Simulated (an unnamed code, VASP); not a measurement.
**ZnO2 in VASP and in the unnamed code**

```xyz
12
Lattice="4.7552 0.2966 0.2966 0.2966 4.7552 0.2966 0.2966 0.2966 4.7552" Properties=species:S:1:pos:R:3 pbc="T T T"
Zn    0.2966    2.5259    2.5259
Zn    2.5259    2.5259    0.2966
Zn    2.5259    0.2966    2.5259
Zn    0.0000    0.0000    0.0000
O     2.2577    0.8095    4.4870
O     0.8095    4.4870    2.2577
O     4.4870    2.2577    0.8095
O     3.1427    3.1427    3.1427
O     2.2058    2.2058    2.2058
O     0.8615    3.0907    4.5390
O     4.5390    0.8615    3.0907
O     3.0907    4.5390    0.8615
```

Alike in both runs: task single point; functional LDA; k mesh 6 × 6 × 6; occupations gaussian, width 0.05 eV; no spin polarisation.

|  | VASP | unnamed code |
| --- | --- | --- |
| version | VASP 6.6.1 | unnamed code |
| potentials or method | VASP PAW LDA potentials, release 64 (Zn, O), cutoff 600 eV | scalar-relativistic, plane waves, PAW |
| valence electrons in the cell | 96 | 96 |

VASP gave:

```
gap on the k mesh at the Fermi level (eV)                     : none
pressure (GPa)                                                : 12.1
traceless stress, the component that is largest in VASP (GPa) : -12.89
rms of the force components (eV/Å)                            : 0.992
```

Q: What did the unnamed code give for the same quantities?

A: gap on the k mesh at the Fermi level (eV): none; pressure (GPa): 10.4; traceless stress, the component that is largest in VASP (GPa): -12.68; rms of the force components (eV/Å): 0.829.

LDA's correlation is that of Perdew and Zunger in VASP and of Perdew and Wang (1992) in the unnamed code. Atom by atom the forces differ by 0.176 eV/Å (rms over components). A gap of «none» marks a metal or a gap that the smearing closes.

Run times:

|  | VASP | unnamed code |
| --- | --- | --- |
| wall time | not given | 7.8 s |
| run on | 1 core | 4 threads |
| processor | Intel Xeon 6975P-C (Granite Rapids) | Arm Neoverse V1 |
| launch command | `mpirun -np 1 vasp_std > vasp.out` | `dft run input.yaml --threads 4 --pin off --max-ram 8192MiB --backend cpu --events-out ev --progress --plain --runs-dir out` |

Each time is that of a single run on a shared host, so it is rough. A run may also have computed things that aren't shown. The unnamed code was a development build. These times show the scale of the cost.
